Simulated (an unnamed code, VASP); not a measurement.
Al2O3: VASP beside the unnamed code

Contents of INCAR:

```
SYSTEM = Al2O3
  ALGO = Normal
  EDIFF = 1E-7
  EDIFFG = -0.04
  ENCUT = 600
  GGA = PE
  IBRION = 2
  ISIF = 3
  ISMEAR = 0
  LASPH = .TRUE.
  LCHARG = .FALSE.
  LREAL = .FALSE.
  LWAVE = .FALSE.
  NELM = 100
  NSW = 90
  PREC = Accurate
  SIGMA = 0.1
```

File KPOINTS:

```
k-points
0
G
  4 4 4
  0 0 0
```

File POSCAR:

```
Al2O3
1.0
    3.2093043100     -3.2093043100      0.0000000000
    3.2093043100      3.2093043100      0.0000000000
    0.0000000000      0.0000000000      5.9002341900
Al O
4 6
Direct
    0.0000000000      0.0000000000      0.7500000000
    0.0000000000      0.0000000000      0.2500000000
    0.5000000000      0.5000000000      0.0000000000
    0.5000000000      0.5000000000      0.5000000000
    0.6950000000      0.3050000000      0.7500000000
    0.6950000000      0.3050000000      0.2500000000
    0.3050000000      0.6950000000      0.7500000000
    0.3050000000      0.6950000000      0.2500000000
    0.8050000000      0.8050000000      0.0000000000
    0.1950000000      0.1950000000      0.0000000000
```

Input for the unnamed code:

```yaml
crystal:
  lattice:
    - [3.20930431, -3.20930431, 0.0]
    - [3.20930431, 3.20930431, 0.0]
    - [0.0, 0.0, 5.90023419]
  atoms:
    - { symbol: Al, position: [0.0, 0.0, 0.75] }
    - { symbol: Al, position: [0.0, 0.0, 0.25] }
    - { symbol: Al, position: [0.5, 0.5, 0.0] }
    - { symbol: Al, position: [0.5, 0.5, 0.5] }
    - { symbol: O, position: [0.695, 0.305, 0.75] }
    - { symbol: O, position: [0.695, 0.305, 0.25] }
    - { symbol: O, position: [0.305, 0.695, 0.75] }
    - { symbol: O, position: [0.305, 0.695, 0.25] }
    - { symbol: O, position: [0.805, 0.805, 0.0] }
    - { symbol: O, position: [0.195, 0.195, 0.0] }
basis:
  ecutwfc: 420
kpoints:
  mp_grid: { grid: [4, 4, 4] }
hamiltonian:
  xc: pbe
scf:
  occupations: { method: gaussian, width: 0.1 }
  lower_state_search: "off"
output:
  forces: true
  stress: true
  eigenvalues: true
relax:
  adjacent_minimum: "off"
  f_tol: 0.04
  max_steps: 70
  cell: { stress_tol: 0.4 }
```

Change from the starting cell: ordered vacancies on the anion sites of rutile (Cmmm, No. 65).

Alike in both runs: task relaxation of cell and atoms; functional PBE; k mesh 4 × 4 × 4; occupations gaussian, width 0.1 eV; no spin polarisation.

|  | VASP | unnamed code |
| --- | --- | --- |
| version | VASP 6.6.1 | unnamed code |
| potentials or method | VASP PAW PBE potentials, release 64 (Al, O) | scalar-relativistic, plane waves, PAW |
| plane-wave cutoff (eV) | 600 | 420 |
| valence electrons in the cell | 48 | 48 |

```tsv
	VASP	unnamed code	unnamed code less VASP
gap on the k mesh at the Fermi level, each at its own relaxed structure (eV)	2.39	2.40	+0.008
relaxed volume (Å³/atom)	11.15	11.17	+0.021
relaxed length of the cell vector where the two differ most in proportion (Å)	4.246	4.250	+0.0035
```

Run times:

- unnamed code: 31 s of wall time on 1 thread of an Intel Xeon 6975P-C (Granite Rapids), started by `dft run input.yaml --threads 1 --pin off --max-ram 2560MiB --backend cpu --events-out ev --progress --plain --runs-dir out`.

Each run was timed once on a shared host, so it is rough. The unnamed code's time covers its whole relaxation, of 11 steps. The unnamed code was a development build.
